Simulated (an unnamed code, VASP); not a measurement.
# One calculation of ZnO, two programs

```
Zn O
1.0
     3.51849    0.00000    0.00000
    -1.75924    3.04710    0.00000
     0.00000    0.00000    5.31615
Zn O
2 2
Direct
  0.00000 0.00000 0.75000
  0.00000 0.00000 0.25000
  0.33333 0.66667 0.25000
  0.66667 0.33333 0.75000
```

Alike in both runs: task single point; functional PBE; dispersion D3(BJ); k mesh 12 × 12 × 6; occupations gaussian, width 0.05 eV; no spin polarisation.

|  | VASP | unnamed code |
| --- | --- | --- |
| version | VASP 6.6.1 | unnamed code |
| potentials or method | VASP PAW PBE potentials, release 64 (Zn, O) | scalar-relativistic, plane waves, PAW |
| plane-wave cutoff (eV) | 520 | 420 |
| valence electrons in the cell | 36 | 36 |

The unnamed code gave:

| Item | Value |
| --- | --- |
| gap on the k mesh at the Fermi level (eV) | none |
| pressure (GPa) | -15.3 |
| traceless stress, the component that is largest in VASP (GPa) | 20.88 |

Task: What did VASP give for the same quantities?

Result: gap on the k mesh at the Fermi level (eV): none; pressure (GPa): -14.8; traceless stress, the component that is largest in VASP (GPa): 20.33.

A gap of «none» marks a metal or a gap that the smearing closes.

Time and hardware:

- unnamed code: 1.6 s of wall time on 1 thread of an AMD EPYC 9R45 (Zen 5), started by `dft run input.yaml --threads 1 --pin off --max-ram 2560MiB --backend cpu --events-out ev --progress --plain --runs-dir out`.

Each time is that of a single run on a shared host, so it is rough. A time includes anything else that the run computed. The unnamed code was a development build.
